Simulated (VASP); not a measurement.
# BN (R3m) in VASP: further runs, part 2 of 2

VASP 6.6.1. Earlier steps stand in the parts before.

### Step 5. Single point, r2SCAN

Contents of POSCAR:

```
BN
1.0
    1.2501241101      0.7217594915      3.2533304057
   -1.2501241101      0.7217594915      3.2533304057
    0.0000000000     -1.4435189830      3.2533304057
B N
1 1
Direct
    0.9996880830      0.9996880830      0.9996880830
    0.3327449170      0.3327449170      0.3327449170
```

Contents of INCAR.step1:

```
ALGO = Normal
EDIFF = 1E-4
ENCUT = 520
GGA = PE
ISMEAR = 0
LASPH = T
LCHARG = F
LREAL = F
LWAVE = T
NBANDS = 11
NELM = 100
PREC = Accurate
SIGMA = 0.01
```

Contents of INCAR.step2:

```
ALGO = Normal
EDIFF = 1E-7
ENCUT = 520
ISIF = 2
ISMEAR = 0
ISTART = 1
LASPH = T
LCHARG = F
LMIXTAU = T
LREAL = F
LWAVE = F
METAGGA = R2SCAN
NBANDS = 11
NELM = 100
PREC = Accurate
SIGMA = 0.01
```

Contents of KPOINTS:

```
k-points
0
Gamma
  12 12 12
```

Potentials or basis: VASP PAW PBE potentials, release 64 (B, N).

Run with:

```console
$ cat potpaw_PBE.64/B/POTCAR potpaw_PBE.64/N/POTCAR > POTCAR
$ cp INCAR.step1 INCAR
$ mpirun -np 1 vasp_std > vasp.out
$ cp INCAR.step2 INCAR
$ mpirun -np 1 vasp_std > vasp.out
```

OUTCAR:

```text
EDIFF = 1E-7
   ENCUT = 520
   ISIF = 2
   ISMEAR = 0
   ISTART = 1
   LASPH = T
   LREAL = F
   METAGGA = R2SCAN
   NELM = 100
   PREC = Accurate

 ion  position               nearest neighbor table
   1  1.000  1.000  1.000-   2 1.44   2 1.44   2 1.44
   2  0.333  0.333  0.333-   1 1.44   1 1.44   1 1.44

  LATTYP: Found a trigonal (rhomboedric) cell.
 ALAT       =     3.5592001606
 COS(alpha) =     0.7532646173

  Lattice vectors:

 A1 = (   1.2501241101,   0.7217594915,   3.2533304057)
 A2 = (  -1.2501241101,   0.7217594915,   3.2533304057)
 A3 = (   0.0000000000,  -1.4435189830,   3.2533304057)

Analysis of symmetry for initial positions (statically):
=====================================================================
 Subroutine PRICEL returns:
 Original cell was already a primitive cell.

 Routine SETGRP: Setting up the symmetry group for a
 trigonal (rhombohedral) supercell.

 Subroutine GETGRP returns: Found  6 space group operations
 (whereof  6 operations were pure point group operations)
 out of a pool of 12 trial point group operations.

The static configuration has the point symmetry C_3v.

Analysis of symmetry for dynamics (positions and initial velocities):
=====================================================================
 Subroutine PRICEL returns:
 Original cell was already a primitive cell.

 Routine SETGRP: Setting up the symmetry group for a
 trigonal (rhombohedral) supercell.

 Subroutine GETGRP returns: Found  6 space group operations
 (whereof  6 operations were pure point group operations)
 out of a pool of 12 trial point group operations.

The dynamic configuration has the point symmetry C_3v.

 Subroutine INISYM returns: Found  6 space group operations
 (whereof  6 operations are pure point group operations),
 and found     1 'primitive' translations

----------------------------------------------------------------------------------------

[... 119 lines left out ...]
   AEXX    =    0.0000 exact exchange contribution
   IVDW    =     0    specifies the selected vdW correction
   LEPSILON=     F    determine dielectric tensor
   LRPA    =     F    only Hartree local field effects (RPA)
 non-spin polarized calculation
 Gauss-broadening in eV      SIGMA  =   0.01
  energy-cutoff  :      520.00
  volume of cell :       17.61
 maximum number of plane-waves:       499
   NGX = 13   NGY = 13   NGZ = 13

 number of electron       8.0000001 magnetization

 Free energy of the ion-electron system (eV)
  ---------------------------------------------------
  ext. energy  EPLUGINS =         0.00000000
  ---------------------------------------------------
  free energy    TOTEN  =       -19.29389873 eV

  energy without entropy =      -19.29389873  energy(sigma->0) =      -19.29389873

 E-fermi :   2.3354     XC(G=0): -10.8889

 val. band max:        2.1750246419   @ k =  -0.3333   0.2500  -0.0000
 cond. band min:       6.9381456201   @ k =   0.5000   0.5000   0.0000
 fundamental gap:      4.7631209782
 Fermi energy:         2.3353857134

 k-point     1 :       0.0000    0.0000    0.0000
  band No.  band energies     occupation
      1     -16.6473      2.00000
      2      -1.8985      2.00000
      3       0.8797      2.00000
      4       0.8797      2.00000
      5       7.9819      0.00000
      6      14.6456      0.00000
      7      14.6456      0.00000
      8      16.7109      0.00000
      9      18.0847      0.00000
     10      29.7772      0.00000
     11      32.3719      0.00000
[... 309 lines left out ...]
 k-point    24 :      -0.4167    0.1667   -0.0000
  band No.  band energies     occupation
      1     -13.0698      2.00000
      2      -6.7780      2.00000
      3      -3.4310      2.00000
      4       1.9058      2.00000
      5       8.1069      0.00000
      6      14.5104      0.00000
      7      16.6894      0.00000
      8      17.5170      0.00000
      9      21.2533      0.00000
     10      24.6408      0.00000
     11      27.1364      0.00000

 [... further k-points ...]

------------------------ aborting loop because EDIFF is reached ----------------------------------------

  FORCE on cell =-STRESS in cart. coord.  units (eV):
  Direction    XX          YY          ZZ          XY          YZ          ZX
  --------------------------------------------------------------------------------------
  -------------------------------------------------------------------------------------
  Total        0.1011308      0.1011308      0.1447743      0.0000000      0.0000000      0.0000000
  in kB        9.1995971      9.1995971     13.1697309      0.0000000      0.0000000      0.0000000
  external PRESSURE =      10.5229750 kB  Pullay stress =       0.0000000 kB

 VOLUME and BASIS-vectors are now :
 -----------------------------------------------------------------------------
  energy-cutoff  :      520.00
  volume of cell :       17.61
      direct lattice vectors                 reciprocal lattice vectors
     1.250124110  0.721759491  3.253330406     0.399960289  0.230917180  0.102459109
    -1.250124110  0.721759491  3.253330406    -0.399960289  0.230917180  0.102459109
     0.000000000 -1.443518983  3.253330406     0.000000000 -0.461834361  0.102459109

 POSITION                                       TOTAL-FORCE (eV/Angst)
 -----------------------------------------------------------------------------------
      0.00000      0.00000      9.75695         0.000000     -0.000000      0.002287
      0.00000      0.00000      3.24759         0.000000      0.000000     -0.002287
 -----------------------------------------------------------------------------------
    total drift:                                0.000000     -0.000000      0.000106

  FREE ENERGIE OF THE ION-ELECTRON SYSTEM (eV)
  ---------------------------------------------------
  free  energy   TOTEN  =       -19.2938987271 eV

  energy  without entropy=      -19.2938987271  energy(sigma->0) =      -19.29389873
```

OUTCAR.step1:

```text
EDIFF = 1E-4
   ENCUT = 520
   GGA = PE
   ISMEAR = 0
   LASPH = T
[... 557 lines left out ...]
 -----------------------------------------------------------------------------------
      0.00000      0.00000      9.75695         0.000000      0.000000      0.008187
      0.00000      0.00000      3.24759         0.000000      0.000000     -0.008187
 -----------------------------------------------------------------------------------
    total drift:                                0.000000     -0.000000      0.000064

  FREE ENERGIE OF THE ION-ELECTRON SYSTEM (eV)
  ---------------------------------------------------
  free  energy   TOTEN  =       -17.5680986888 eV

  energy  without entropy=      -17.5680986888  energy(sigma->0) =      -17.56809869
```

OSZICAR.step1:

```text
N       E                     dE             d eps       ncg     rms          rms(c)
DAV:   1     0.139930787648E+02    0.13993E+02   -0.46816E+03  4190   0.687E+02
DAV:   2    -0.185489017119E+02   -0.32542E+02   -0.31503E+02  4963   0.163E+02
DAV:   3    -0.193446230633E+02   -0.79572E+00   -0.79441E+00  5106   0.234E+01
DAV:   4    -0.193469017265E+02   -0.22787E-02   -0.22786E-02  4571   0.137E+00
DAV:   5    -0.193469103003E+02   -0.85738E-05   -0.85737E-05  5094   0.763E-02    0.799E+00
DAV:   6    -0.177553470865E+02    0.15916E+01   -0.51912E+00  4696   0.127E+01    0.365E+00
DAV:   7    -0.176044708310E+02    0.15088E+00   -0.24256E-01  4929   0.370E+00    0.223E+00
DAV:   8    -0.175674309611E+02    0.37040E-01   -0.11139E-01  5024   0.207E+00    0.260E-01
DAV:   9    -0.175677242229E+02   -0.29326E-03   -0.25713E-03  4596   0.417E-01    0.139E-01
DAV:  10    -0.175680762579E+02   -0.35203E-03   -0.48672E-04  4689   0.161E-01    0.240E-02
DAV:  11    -0.175680986888E+02   -0.22431E-04   -0.46797E-05  4587   0.468E-02
   1 F= -.17568099E+02 E0= -.17568099E+02  d E =-.171159E-31
```

Wall time 1.9 min (1 thread of Intel Xeon 6975P-C (Granite Rapids), shared host); peak memory 0.17 GiB.

Results:

```yaml
Free_energy: -19.2939 eV
Pressure: 1.1 GPa
Band_gap_on_the_k_mesh: 4.76 eV (least direct gap 5.41 eV)
```

Forces on the atoms (eV/Å):
```
B    0.000  0.000  0.002
N    0.000  0.000 -0.002
```

Caveat: the PAW data sets were made with another functional, which shifts forces and pressure a little. A k mesh can miss the band edges.

### Step 6. Relaxation of cell and atoms, PBE+D4

This run uses another cell than the first one, of 8.97 Å³/atom.

Contents of INCAR:

```
SYSTEM = BN
PREC     = Accurate       ! precision mode
ENCUT    = 600            ! plane-wave cutoff, eV
EDIFF    = 1E-6           ! SCF threshold, eV
ISMEAR   = -1             ! smearing method
SIGMA    = 0.02           ! smearing width, eV
LREAL    = .FALSE.        ! projectors in reciprocal space
LASPH    = .TRUE.         ! aspherical terms in the spheres
NELM     = 100            ! most SCF steps
ALGO     = Normal         ! electronic algorithm
ISIF     = 3              ! what is computed and relaxed
LWAVE    = .FALSE.        ! write WAVECAR
LCHARG   = .FALSE.        ! write CHGCAR
GGA      = PE             ! functional
IVDW     = 13             ! dispersion correction
IBRION   = 2              ! ionic algorithm
NSW      = 80             ! ionic steps
EDIFFG   = -0.005         ! ionic threshold
```

Contents of KPOINTS:

```
Automatic mesh
0
G
  10 10 10
  0 0 0
```

Contents of POSCAR:

```
BN
1.0
    1.2530674586      0.7234588345      3.2984486041
   -1.2530674586      0.7234588345      3.2984486041
    0.0000000000     -1.4469176690      3.2984486041
B N
1 1
Direct
    0.9996961690      0.9996961690      0.9996961690
    0.3327368310      0.3327368310      0.3327368310
```

Potentials or basis: VASP PAW PBE potentials, release 64 (B, N).

Run with:

```console
$ cat potpaw_PBE.64/B/POTCAR potpaw_PBE.64/N/POTCAR > POTCAR
$ mpirun -np 1 vasp_std > vasp.out
```

Run time: 77 s. Hardware: 1 thread of Intel Xeon 6975P-C (Granite Rapids), shared host; peak memory 0.17 GiB.

Results (log left out):

| Property | Result |
| --- | --- |
| Free energy | -17.9026 eV |
| Relaxed volume | 8.81 Å³/atom |
| Relaxed cell | a = 3.548 Å, b = 3.548 Å, c = 3.548 Å, α = 41.37°, β = 41.37°, γ = 41.37° |
| Space group after relaxing (to 0.1 Å) | R3m (No. 160) |
| Energy gained by relaxing | 0.3 meV/atom |
| Ionic steps | 10 |
| Pressure after relaxing | 0.0 GPa |
| Band gap on the k mesh | 4.12 eV (least direct gap 4.84 eV) |
| Dispersion energy per atom | -0.165 eV |

The path:
```
step  energy change (eV)  largest force (eV/Å)  pressure (GPa)  volume (Å³)
   1              0.0000                0.0001           -0.04        17.94
   2             -0.0001                0.0009           -0.48        17.94
   3             -0.0001                0.0011           -0.59        17.93
   4             -0.0001                0.0013           -0.57        17.92
   5             -0.0002                0.0018           -0.49        17.88
   6             -0.0004                0.0029           -0.34        17.81
   7             -0.0006                0.0054           -0.07        17.65
   8             -0.0006                0.0061            0.02        17.61
   9             -0.0006                0.0059           -0.02        17.63
  10             -0.0006                0.0008            0.03        17.62
```

Final structure:
```
B N
1.0
     1.25325    0.72356    3.23937
    -1.25325    0.72356    3.23937
     0.00000   -1.44712    3.23937
B N
1 1
Direct
  0.99973 0.99973 0.99973
  0.33270 0.33270 0.33270
```

Levels at points of the mesh, in eV from the valence-band top:
| k point | band 1 | band 2 | band 3 | band 4 | band 5 | band 6 | band 7 | band 8 |
| --- | --- | --- | --- | --- | --- | --- | --- | --- |
| (0.00, 0.00, 0.00) | -17.86 | -3.98 | -1.35 | -1.35 | 5.35 | 11.58 | 11.58 | 13.08 |
| (0.50, 0.00, 0.00) | -14.65 | -9.00 | -4.12 | -0.59 | 5.27 | 9.89 | 13.19 | 15.36 |
| (0.50, 0.50, 0.00) | -14.56 | -8.83 | -4.20 | -1.31 | 4.12 | 9.76 | 14.47 | 18.09 |
| (0.50, 0.50, 0.50) | -17.51 | -6.35 | -1.38 | -1.38 | 10.47 | 11.49 | 11.49 | 12.32 |

### Step 7. The runs side by side

| task | level | potentials or basis | cell | k mesh | cutoff (eV) | smearing | gap on the mesh (eV) | pressure (GPa) | largest force (eV/Å) |
| --- | --- | --- | --- | --- | --- | --- | --- | --- | --- |
| single point | PBE | VASP PAW PBE potentials, release 64 (B, N) | a = 3.559 Å, angles 41.1°, 2 atoms | 12 × 12 × 12 | 520 | fermi-dirac 0.02 eV | 4.22 | 4.7 | 0.01 |
| single point | LDA | VASP PAW LDA potentials, release 64 (B, N) | a = 3.559 Å, angles 41.1°, 2 atoms | 12 × 12 × 12 | 520 | gaussian 0.01 eV | 4.02 | -3.1 | 0.01 |
| single point | r2SCAN+rVV10 | VASP PAW PBE potentials, release 64 (B, N) | a = 3.559 Å, angles 41.1°, 2 atoms | 10 × 10 × 10 | 520 | fermi-dirac 0.02 eV | 4.65 | 0.4 | - |
| single point | r2SCAN | VASP PAW PBE potentials, release 64 (B, N) | a = 3.559 Å, angles 41.1°, 2 atoms | 12 × 12 × 12 | 520 | gaussian 0.01 eV | 4.76 | 1.1 | - |
| relaxation of cell and atoms | PBE+D4 | VASP PAW PBE potentials, release 64 (B, N) | relaxed from a = 3.602 Å, angles 40.7°, 2 atoms | 10 × 10 × 10 | 600 | fermi-dirac 0.02 eV | 4.12 | 0.0 | - |

Alike in all rows: no spin polarisation.

Caveats: the PAW data sets were made with another functional, which shifts forces and pressure a little (at least some runs); the cell stands under pressure (at least some runs); the cell stands under tension (at least some runs).

Absolute energies hang on the potentials; compare differences alone.
